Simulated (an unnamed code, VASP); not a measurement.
SbTe2O3: VASP beside the unnamed code

```
CELL_PARAMETERS angstrom
-2.39513 2.39513 4.54563
2.39513 -2.39513 4.54563
2.39513 2.39513 -4.54563
ATOMIC_POSITIONS crystal
Sb 0.50000 0.50000 0.00000
Te 0.75000 0.25000 0.50000
Te 0.25000 0.75000 0.50000
O 0.50000 0.00000 0.50000
O 0.00000 0.50000 0.50000
O 0.00000 0.00000 0.00000
```

Alike in both runs: functional PBE; k mesh 4 × 4 × 4; occupations gaussian, width 0.1 eV; no spin polarisation.

The unnamed code relaxed the structure, and its values are those at the end. VASP's run is a single point on that final structure, the one shown.

|  | VASP | unnamed code |
| --- | --- | --- |
| version | VASP 6.6.1 | unnamed code |
| potentials or method | VASP PAW PBE potentials, release 64 (Sb, Te, O) | scalar-relativistic, plane waves, PAW |
| plane-wave cutoff (eV) | 520 | 420 |
| valence electrons in the cell | 35 | 65 |

VASP gave:

| Item | Value |
| --- | --- |
| gap on the k mesh at the Fermi level (eV) | none |
| pressure (GPa) | -0.3 |

Question: Estimate the unnamed code's values.

Answer: gap on the k mesh at the Fermi level (eV): none; pressure (GPa): 0.2.

A gap of «none» marks a metal or a gap that the smearing closes. VASP's potentials hold 35 valence electrons a cell and the unnamed code's 65, so a difference there can come from the potentials and not from the codes.

The k mesh is coarse, so the values compare programs but aren't converged. Spin-orbit coupling is off throughout.

Time and hardware:

|  | VASP | unnamed code |
| --- | --- | --- |
| wall time | not given | 191 s |
| run on | 1 core | 1 thread |
| processor | Intel Xeon Platinum 8259CL (Skylake/Cascade Lake) | Intel Xeon at 2.5 GHz (Skylake/Cascade Lake) |
| launch command | `mpirun -np 1 vasp_std > vasp.out` | `dft run input.yaml --threads 1 --pin off --max-ram 2560MiB --backend cpu --events-out ev --progress --plain --runs-dir out` |

Each time is that of a single run on a shared host, so it is rough. The unnamed code's time covers its whole relaxation, of 23 steps. The unnamed code was a development build.
